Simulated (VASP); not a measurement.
Here is a VASP 6.6.1 calculation.

Contents of INCAR:

```
SYSTEM = As
PREC = Accurate
ENCUT = 400
EDIFF = 1E-6
ISMEAR = -1
SIGMA = 0.01
LREAL = .False.
LASPH = .True.
NELM = 200
ALGO = Normal
ISIF = 2
LWAVE = .False.
LCHARG = .True.
ISPIN = 2
MAGMOM = 3
LORBIT = 11
GGA = PS
LELF = .True.
LVHAR = .True.
ISYM = 0
NBANDS = 12
GGA_COMPAT = .False.
```

KPOINTS

```
Automatic mesh
0
Gamma
  1 1 1
  0 0 0
```

Contents of POSCAR:

```
As
1.0
   14.0000000000      0.0000000000      0.0000000000
    0.0000000000     14.4000000000      0.0000000000
    0.0000000000      0.0000000000     14.8000000000
As
1
Direct
    0.5000000000      0.5000000000      0.5000000000
```

Potentials or basis: VASP PAW PBE potentials, release 64 (As).

Run with:

```console
$ cat potpaw_PBE.64/As/POTCAR > POTCAR
$ mpirun -np 1 vasp_gam > vasp.out
```

**Question.** Estimate the pressure.

**Answer.** 0.0 GPa.

**Question.** What does it give for the band gap on the k mesh?

**Answer.** 2.31 eV.

**Question.** Predict the site moments.

**Answer.** As +1.26 μB.

Caveat: the PAW data sets were made with another functional, which shifts forces and pressure a little.

Run time: the PBEsol single point behind this took 5.9 min (wall time) on one MPI rank of Intel Xeon 8481C. The host was shared with other jobs, which can slow a run.
